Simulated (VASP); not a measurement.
# Mg3NiS4 (P4/mmm) in VASP: notebook, part 2 of 3

VASP 6.6.1. Earlier steps stand in the parts before.

### 3 Single point, PBE (16.22 Å³/atom)

This run uses another cell than the first one, of 16.22 Å³/atom.

INCAR reads:

```
ALGO = Normal
EDIFF = 1E-6
ENCUT = 520
GGA = PE
ISIF = 2
ISMEAR = 0
LASPH = True
LCHARG = False
LREAL = False
LWAVE = False
NBANDS = 30
NELM = 80
PREC = Accurate
SIGMA = 0.1
```

KPOINTS reads:

```
k-points
0
Gamma
  10 10 4
```

POSCAR reads:

```
Mg3NiS4
1.0
    3.6003386094      0.0000000000      0.0000000000
    0.0000000000      3.6003386094      0.0000000000
    0.0000000000      0.0000000000     10.0127188352
Mg Ni S
3 1 4
Direct
    0.0000000000      0.0000000000      0.7571249603
    0.0000000000      0.0000000000      0.2428750397
    0.5000000000      0.5000000000      0.5000000000
    0.5000000000      0.5000000000      0.0000000000
    0.0000000000      0.0000000000      0.0000000000
    0.5000000000      0.5000000000      0.2342676780
    0.0000000000      0.0000000000      0.5000000000
    0.5000000000      0.5000000000      0.7657323220
```

Potentials or basis: VASP PAW PBE potentials, release 64 (Mg, Ni, S).

The run is started by

```console
> cat potpaw_PBE.64/Mg/POTCAR potpaw_PBE.64/Ni/POTCAR potpaw_PBE.64/S/POTCAR > POTCAR
> mpirun -np 1 vasp_std > vasp.out
```

OUTCAR:

```text
EDIFF = 1E-6
   ENCUT = 520
   GGA = PE
   ISIF = 2
   ISMEAR = 0
   LASPH = True
   LREAL = False
   NELM = 80
   PREC = Accurate

 ion  position               nearest neighbor table
   1  0.000  0.000  0.757-   5 2.43   8 2.55   8 2.55   8 2.55   8 2.55   7 2.57   3 3.62   3 3.62
                             3 3.62   3 3.62
   2  0.000  0.000  0.243-   5 2.43   6 2.55   6 2.55   6 2.55   6 2.55   7 2.57   3 3.62   3 3.62
                             3 3.62   3 3.62
   3  0.500  0.500  0.500-   7 2.55   7 2.55   7 2.55   7 2.55   8 2.66   6 2.66   2 3.62   2 3.62
                             1 3.62   2 3.62   1 3.62   1 3.62   2 3.62   1 3.62
   4  0.500  0.500  0.000-   6 2.35   8 2.35   5 2.55   5 2.55   5 2.55   5 2.55
   5  0.000  0.000  0.000-   1 2.43   2 2.43   4 2.55   4 2.55   4 2.55   4 2.55
   6  0.500  0.500  0.234-   4 2.35   2 2.55   2 2.55   2 2.55   2 2.55   3 2.66
   7  0.000  0.000  0.500-   3 2.55   3 2.55   3 2.55   3 2.55   1 2.57   2 2.57
   8  0.500  0.500  0.766-   4 2.35   1 2.55   1 2.55   1 2.55   1 2.55   3 2.66

  LATTYP: Found a simple tetragonal cell.
 ALAT       =     3.6003386094
 C/A-ratio  =     2.7810492072

  Lattice vectors:

 A1 = (   3.6003386094,   0.0000000000,   0.0000000000)
 A2 = (   0.0000000000,   3.6003386094,   0.0000000000)
 A3 = (   0.0000000000,   0.0000000000,  10.0127188352)

Analysis of symmetry for initial positions (statically):
=====================================================================
 Subroutine PRICEL returns:
 Original cell was already a primitive cell.

 Routine SETGRP: Setting up the symmetry group for a
 simple tetragonal supercell.

 Subroutine GETGRP returns: Found 16 space group operations
 (whereof 16 operations were pure point group operations)
 out of a pool of 16 trial point group operations.

The static configuration has the point symmetry D_4h.

Analysis of symmetry for dynamics (positions and initial velocities):
=====================================================================
 Subroutine PRICEL returns:
 Original cell was already a primitive cell.

 Routine SETGRP: Setting up the symmetry group for a
 simple tetragonal supercell.

 Subroutine GETGRP returns: Found 16 space group operations
 (whereof 16 operations were pure point group operations)
 out of a pool of 16 trial point group operations.

The dynamic configuration has the point symmetry D_4h.

 Subroutine INISYM returns: Found 16 space group operations
 (whereof 16 operations are pure point group operations),
 and found     1 'primitive' translations

----------------------------------------------------------------------------------------

                                     Primitive cell

  volume of cell :     129.7892

  direct lattice vectors                    reciprocal lattice vectors
     3.600338609  0.000000000  0.000000000     0.277751653  0.000000000  0.000000000
     0.000000000  3.600338609  0.000000000     0.000000000  0.277751653  0.000000000
     0.000000000  0.000000000 10.012718835     0.000000000  0.000000000  0.099872973

  length of vectors
     3.600338609  3.600338609 10.012718835     0.277751653  0.277751653  0.099872973

  position of ions in fractional coordinates (direct lattice)
     0.000000000  0.000000000  0.757124960
[... 52 lines left out ...]
  0.500000  0.000000  0.000000      2.000000
[... 16 lines left out ...]
  0.100000  0.000000  0.250000      8.000000
  0.200000  0.000000  0.250000      8.000000
 [... further k-points ...]
   k-points           NKPTS =     63   k-points in BZ     NKDIM =     63   number of bands    NBANDS=     30
   number of dos      NEDOS =    301   number of ions     NIONS =      8
   total plane-waves  NPLWV =  62720
   dimension x,y,z NGX =    28 NGY =   28 NGZ =   80
   dimension x,y,z NGXF=    56 NGYF=   56 NGZF=  160
   ions per type =               3   1   4
   NGX,Y,Z   is equivalent  to a cutoff of  12.93, 12.93, 13.28 a.u.
   NGXF,Y,Z  is equivalent  to a cutoff of  25.86, 25.86, 26.57 a.u.
 SYSTEM =  unknown system
   PREC   = accura    normal or accurate (medium, high low for compatibility)
   ISTART =      0    job   : 0-new  1-cont  2-samecut
   ICHARG =      2    charge: 1-file 2-atom 10-const
   ISPIN  =      1    spin polarized calculation?
   LNONCOLLINEAR =      F non collinear calculations
   LSORBIT =      F    spin-orbit coupling
   LASPH  =      T    aspherical Exc in radial PAW
   ENCUT  =  520.0 eV  38.22 Ry    6.18 a.u.   6.69  6.69 18.62*2*pi/ulx,y,z
   NELM   =     80;   NELMIN=  2; NELMDL= -5     # of ELM steps
   EDIFF  = 0.1E-05   stopping-criterion for ELM
   LREAL  =      F    real-space projection
   EDIFFG = 0.1E-04   stopping-criterion for IOM
   NSW    =      0    number of steps for IOM
   IBRION =     -1    ionic relax: 0-MD 1-quasi-New 2-CG
   NFREE  =      0    steps in history (QN), initial steepest desc. (CG)
   ISIF   =      2    stress and relaxation
   ISYM   =      2    0-nonsym 1-usesym 2-fastsym
   POTIM  = 0.5000    time-step for ionic-motion
   TEBEG  =    0.0;   TEEND  =   0.0 temperature during run
   PSTRESS=    0.0 pullay stress
   NELECT =      40.0000    total number of electrons
   NUPDOWN=      -1.0000    fix difference up-down
   EMIN   =  10.00;   EMAX   =-10.00  energy-range for DOS
   EFERMI =   0.00;   METHOD = LEGACY
   ISMEAR =     0;   SIGMA  =   0.10  broadening in eV -4-tet -1-fermi 0-gaus
   EFERMI_NEDOS =   21; number of points for ismear=-14 and -15
   IALGO  =     38    algorithm
   IMIX   =      4    mixing-type and parameters
     AMIX     =   0.40;   BMIX     =  1.00
     AMIX_MAG =   1.60;   BMIX_MAG =  1.00
  volume/ion in A,a.u.               =      16.22       109.48
  Fermi-wavevector in a.u.,A,eV,Ry     =   1.105814  2.089685 16.637526  1.222824
  Thomas-Fermi vector in A             =   2.242306
   LORBIT       =      0    0 simple, 1 ext, 2 COOP (PROOUT), +10 PAW based schemes
   GGA     = PE    functional components
   LHFCALC =     F    Hartree Fock is set to
   AEXX    =    0.0000 exact exchange contribution
   IVDW    =     0    specifies the selected vdW correction
   LEPSILON=     F    determine dielectric tensor
   LRPA    =     F    only Hartree local field effects (RPA)
 non-spin polarized calculation
 Gauss-broadening in eV      SIGMA  =   0.10
  energy-cutoff  :      520.00
  volume of cell :      129.79
 maximum number of plane-waves:      3536
 NGX is ok and might be reduce to    28
   NGX = 13   NGY = 13   NGZ = 37

 number of electron      40.0000001 magnetization

 Free energy of the ion-electron system (eV)
  ---------------------------------------------------
  ext. energy  EPLUGINS =         0.00000000
  ---------------------------------------------------
  free energy    TOTEN  =       -34.95308331 eV

  energy without entropy =      -34.94335023  energy(sigma->0) =      -34.94821677

 E-fermi :   5.9705     XC(G=0): -10.2337

 val. band max:        5.9401335726   @ k =   0.2000   0.0000   0.0000
 cond. band min:       5.9782443650   @ k =   0.4000   0.3000   0.5000
 fundamental gap:      0.0381107924
 Fermi energy:         5.9704594964

 k-point     1 :       0.0000    0.0000    0.0000
  band No.  band energies     occupation
      1      -8.5473      2.00000
      2      -7.7665      2.00000
      3      -7.6381      2.00000
      4      -6.4922      2.00000
      5       0.0752      2.00000
      6       1.3062      2.00000
[... 781 lines left out ...]
     29      12.7154      0.00000
     30      12.9728      0.00000

 [... further k-points ...]

------------------------ aborting loop because EDIFF is reached ----------------------------------------

  FORCE on cell =-STRESS in cart. coord.  units (eV):
  Direction    XX          YY          ZZ          XY          YZ          ZX
  --------------------------------------------------------------------------------------
  -------------------------------------------------------------------------------------
  Total        1.8937609      1.8937609      1.9806325      0.0000000      0.0000000     -0.0000000
  in kB       23.3774427     23.3774427     24.4498253      0.0000000      0.0000000     -0.0000000
  external PRESSURE =      23.7349035 kB  Pullay stress =       0.0000000 kB

 VOLUME and BASIS-vectors are now :
 -----------------------------------------------------------------------------
  energy-cutoff  :      520.00
  volume of cell :      129.79
      direct lattice vectors                 reciprocal lattice vectors
     3.600338609  0.000000000  0.000000000     0.277751653  0.000000000  0.000000000
     0.000000000  3.600338609  0.000000000     0.000000000  0.277751653  0.000000000
     0.000000000  0.000000000 10.012718835     0.000000000  0.000000000  0.099872973

 POSITION                                       TOTAL-FORCE (eV/Angst)
 -----------------------------------------------------------------------------------
      0.00000      0.00000      7.58088         0.000000     -0.000000      0.000584
      0.00000      0.00000      2.43184        -0.000000     -0.000000     -0.000584
      1.80017      1.80017      5.00636        -0.000000      0.000000      0.000000
      1.80017      1.80017      0.00000        -0.000000      0.000000      0.000000
      0.00000      0.00000      0.00000        -0.000000      0.000000      0.000000
      1.80017      1.80017      2.34566        -0.000000     -0.000000      0.027012
      0.00000      0.00000      5.00636        -0.000000      0.000000      0.000000
      1.80017      1.80017      7.66706        -0.000000      0.000000     -0.027012
 -----------------------------------------------------------------------------------
    total drift:                                0.000000      0.000000     -0.000000

  FREE ENERGIE OF THE ION-ELECTRON SYSTEM (eV)
  ---------------------------------------------------
  free  energy   TOTEN  =       -34.9530833058 eV

  energy  without entropy=      -34.9433502345  energy(sigma->0) =      -34.94821677
```

Wall time 5.7 min (1 thread of Intel Xeon Platinum 8259CL at 2.50GHz (Skylake/Cascade Lake), shared host); peak memory 0.38 GiB.

What came out:

```yaml
Free_energy: -34.9531 eV
Pressure: 2.4 GPa
Largest_force: 0.027 eV/Å
Band_gap_on_the_k_mesh: zero (bands 20 and 21 overlap by 1.58 eV)
```

Forces on the atoms (eV/Å):
```
Mg   0.000  0.000  0.001
Mg   0.000  0.000 -0.001
Mg   0.000  0.000  0.000
Ni   0.000  0.000  0.000
S    0.000  0.000  0.000
S    0.000  0.000  0.027
S    0.000  0.000  0.000
S    0.000  0.000 -0.027
```

Stress tensor (GPa, compression positive):
```
2.34 0.00 0.00
0.00 2.34 0.00
0.00 0.00 2.44
```

Levels at points of the mesh, in eV from the Fermi level:
| k point | band 16 | band 17 | band 18 | band 19 | band 20 | band 21 | band 22 | band 23 | band 24 | band 25 |
| --- | --- | --- | --- | --- | --- | --- | --- | --- | --- | --- |
| (0.00, 0.00, 0.00) | -1.42 | -1.15 | -1.15 | -1.01 | -1.01 | -0.81 | 1.47 | 2.91 | 3.07 | 4.14 |
| (0.50, 0.00, 0.00) | -2.01 | -1.08 | -0.96 | -0.89 | 0.66 | 1.13 | 3.34 | 3.36 | 4.43 | 4.59 |
| (0.50, 0.50, 0.00) | -2.90 | -1.49 | -1.49 | -1.14 | -1.01 | -0.92 | 1.30 | 1.77 | 3.47 | 3.47 |
| (0.00, 0.00, 0.50) | -1.51 | -1.31 | -1.31 | -0.90 | -0.90 | -0.59 | 2.06 | 2.32 | 3.08 | 3.83 |
| (0.50, 0.00, 0.50) | -2.06 | -1.08 | -0.97 | -0.90 | 0.26 | 1.13 | 3.90 | 4.15 | 4.28 | 4.65 |
| (0.50, 0.50, 0.50) | -3.27 | -1.38 | -1.38 | -1.06 | -1.01 | -0.92 | 2.07 | 2.81 | 2.89 | 3.33 |

Caveat: the run has no spin polarisation.

(Continued in part 3 of 3.)

The gap in the log of VASP goes by the Fermi energy; the results here count the filled bands.